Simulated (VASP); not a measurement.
Here is a VASP 6.6.1 calculation.

Contents of INCAR:

```
ALGO = Normal ; EDIFF = 1E-6
ENCUT = 520 ; GGA = PS
ISIF = 2 ; ISMEAR = 0
LASPH = True ; LCHARG = False
LREAL = False ; LWAVE = False
NBANDS = 20 ; NELM = 100
PREC = Accurate ; SIGMA = 0.1
```

The input KPOINTS:

```
k-points
0
Gamma
  8 8 4
```

Contents of POSCAR:

```
V2H
1.0
    2.1880123882     -1.4607493472     -0.0358865890
    2.1880123882      1.4607493472     -0.0358865890
   -0.4908641662      0.0000000000      4.3712441207
V H
2 1
Direct
    0.7703934156      0.7703934156      0.7326066977
    0.2296065844      0.2296065844      0.2673933023
    0.5000000000      0.5000000000      0.0000000000
```

Potentials or basis: VASP PAW PBE potentials, release 64 (V_sv, H).

The run is started by

```console
$ cat potpaw_PBE.64/V_sv/POTCAR potpaw_PBE.64/H/POTCAR > POTCAR
$ mpirun -np 1 vasp_std > vasp.out
```

**Question.** Estimate the largest force.

**Answer.** 0.011 eV/Å.

**Question.** Estimate the pressure.

**Answer.** 0.2 GPa.

Forces in eV/Å, atoms in the order of the input:
```
V    0.002  0.000 -0.011
V   -0.002  0.000  0.011
H    0.000  0.000  0.000
```

Caveat: the k points lie up to 0.36 Å⁻¹ apart; the PAW data sets were made with another functional, which shifts forces and pressure a little.

Cost: the PBEsol single point behind this (3 atoms in its input) took 29 s of wall time on one MPI rank of Intel Xeon 6975P-C (Granite Rapids). The host was shared, so the time is rough.
